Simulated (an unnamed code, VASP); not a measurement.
One calculation of Al2Ru, two programs

```
Al Ru
1.0
     3.09060    0.00000    0.00000
     0.00000    3.09060    0.00000
     0.00000    0.00000    8.36053
Al Ru
4 2
Direct
  0.50000 0.50000 0.15966
  0.00000 0.00000 0.34034
  0.00000 0.00000 0.65966
  0.50000 0.50000 0.84034
  0.00000 0.00000 0.00000
  0.50000 0.50000 0.50000
```

Change from the starting cell: equal strain along all axes, cell held, atoms relaxed: -1.0 %.

Alike in both runs: functional r2SCAN; k mesh 12 × 12 × 4; occupations gaussian, width 0.1 eV; no spin polarisation.

The unnamed code relaxed the structure, and its values are those at the end. VASP's run is a single point on that final structure, the one shown.

```csv
,VASP,unnamed code
version,VASP 6.6.1,unnamed code
potentials or method,"VASP PAW PBE potentials, release 64 (Al, Ru_pv)","scalar-relativistic, plane waves, PAW"
plane-wave cutoff (eV),520,500
valence electrons in the cell,40,44
```

VASP gave:

```
gap on the k mesh at the Fermi level (eV) : none
pressure (GPa)                            : 5.8
rms of the force components (eV/Å)        : 0.004
```

Problem. What did the unnamed code give for the same quantities?

Solution. gap on the k mesh at the Fermi level (eV): none; pressure (GPa): 5.9; rms of the force components (eV/Å): 0.003.

VASP's potentials were made for PBE, not for r2SCAN. A gap of «none» marks a metal or a gap that the smearing closes. The functional is the same, so the differences come from potentials, cutoffs and numerics. VASP's potentials hold 40 valence electrons a cell and the unnamed code's 44, so a difference there can come from the potentials and not from the codes. The unnamed code's warnings: stress scf threshold loose.

Cost of the runs:

|  | unnamed code | VASP |
| --- | --- | --- |
| wall time | 63 s | not given |
| run on | 1 thread | 1 core |
| processor | Intel Xeon Platinum 8375C (Ice Lake) | Intel Xeon 6975P-C (Granite Rapids) |
| launch command | `dft run input.yaml --threads 1 --pin off --max-ram 2560MiB --backend cpu --events-out ev --progress --plain --runs-dir out` | `mpirun -np 1 vasp_std > vasp.out` |

Each run was timed once on a host shared with other jobs, which can slow it. The unnamed code's time covers its whole relaxation, of 3 steps. The unnamed code was a development build. These times show the scale of the cost.
